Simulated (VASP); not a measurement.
Co3Ni5BRu15: single point with PBE

Co3Ni5BRu15:

```xyz
24
Lattice="6.5928 0.5228 -0.0372 0.5546 6.9442 -0.4867 -0.0184 -0.4280 6.7937" Properties=species:S:1:pos:R:3 pbc="T T T"
Ru    2.6253    2.4484   -0.1138
Ru    4.3783    3.0310    1.7409
Ru    6.0999    4.8956    1.5229
Ru    4.9999    1.9306    5.8658
Ru    4.1381    0.5074    0.8321
Ru    1.9611    0.8299    2.5565
Ru    6.4654    6.2161    5.2389
Ru    0.8468    0.7299    5.0106
Ru    5.2005    1.1790    3.3707
Ru    0.3027    1.9588    0.9232
Ru    0.2717    3.1996    5.7385
Ru    4.2781    4.8073   -0.2975
Ru    4.8319    4.3006    4.0291
Ru    3.4150   -0.0156    4.9683
Ru    2.9811    2.4624    4.1751
Ni    2.3276    4.7939    4.7431
Ni    0.2643    2.5494    3.3571
Ni    7.0190    7.1332    0.8764
Ni    1.8433    4.8505    0.3665
Ni    1.1939    5.6953    2.9169
Co    2.4324    6.9574   -0.3188
Co    1.9810    3.4476    2.1504
Co    3.6675    5.5381    2.0957
B     5.5550    6.0864    3.1590
```

```json
{
 "Program": "VASP 6.6.1",
 "Task": "single point",
 "Functional": "PBE",
 "Potentials or basis": "VASP PAW PBE potentials, release 64 (Ru_pv, Ni, Co, B)",
 "Cutoff": "520 eV",
 "k mesh": "4 × 4 × 4",
 "Occupations": "gaussian, width 0.1 eV",
 "Spin": "no spin polarisation",
 "Dipole correction": "no",
 "Further INCAR settings": "LREAL = Auto; ALGO = Normal; EDIFF = 1e-07; NBANDS = 163"
}
```

The pressure is -0.1 GPa, the largest force is 0.173 eV/Å and the band gap on the k mesh is zero (bands 145 and 146 overlap by 0.08 eV).

Forces on the atoms (eV/Å):
```
Ru  -0.143  0.089  0.041
Ru  -0.100 -0.005 -0.013
Ru   0.025 -0.074  0.028
Ru   0.054 -0.141 -0.081
Ru   0.030 -0.001  0.130
Ru   0.112 -0.021 -0.071
Ru  -0.086 -0.026  0.037
Ru   0.054  0.029  0.070
Ru   0.004 -0.007  0.014
Ru  -0.010  0.081 -0.021
Ru   0.001  0.130  0.014
Ru   0.034  0.050  0.012
Ru  -0.016 -0.005 -0.080
Ru   0.010 -0.097 -0.008
Ru  -0.108 -0.118  0.021
Ni   0.046 -0.042 -0.031
Ni   0.035  0.065  0.051
Ni  -0.017 -0.009 -0.076
Ni   0.056  0.058  0.052
Ni  -0.003 -0.009 -0.021
Co  -0.023  0.100 -0.042
Co   0.042 -0.076 -0.034
Co   0.015 -0.003  0.031
B   -0.011  0.033 -0.021
```

Stress tensor (GPa, compression positive):
```
-0.21  0.09  0.15
 0.09 -0.18  0.10
 0.15  0.10 -0.01
```

Levels at points of the mesh, in eV from the Fermi level:
```csv
k point,band 142,band 143,band 144,band 145,band 146,band 147,band 148,band 149
"(0.00, 0.00, 0.00)",-0.16,-0.12,-0.08,0.06,0.13,0.16,0.17,0.21
"(0.50, 0.00, 0.00)",-0.27,-0.13,-0.04,0.00,0.10,0.17,0.18,0.24
"(0.00, 0.50, 0.00)",-0.19,-0.14,-0.10,-0.06,0.02,0.07,0.16,0.19
"(0.50, 0.50, 0.00)",-0.21,-0.14,-0.06,-0.02,0.01,0.08,0.14,0.16
"(0.00, 0.00, 0.50)",-0.22,-0.14,-0.06,-0.04,-0.02,0.05,0.12,0.23
"(0.50, 0.00, 0.50)",-0.28,-0.18,-0.11,-0.07,0.07,0.16,0.19,0.29
"(0.00, 0.50, 0.50)",-0.25,-0.15,-0.13,-0.05,0.00,0.04,0.13,0.19
"(0.50, 0.50, 0.50)",-0.24,-0.18,-0.11,-0.05,0.02,0.05,0.10,0.24
```

It took 28 min on 1 × NVIDIA H100 80GB with 1 thread of AMD EPYC 7R13 Processor (Zen 3) (shared host), peak memory 2.1 GiB.

Caveat: the run has no spin polarisation. Spin polarisation is off, so any magnetic state and its effect on volume and gap are missing.
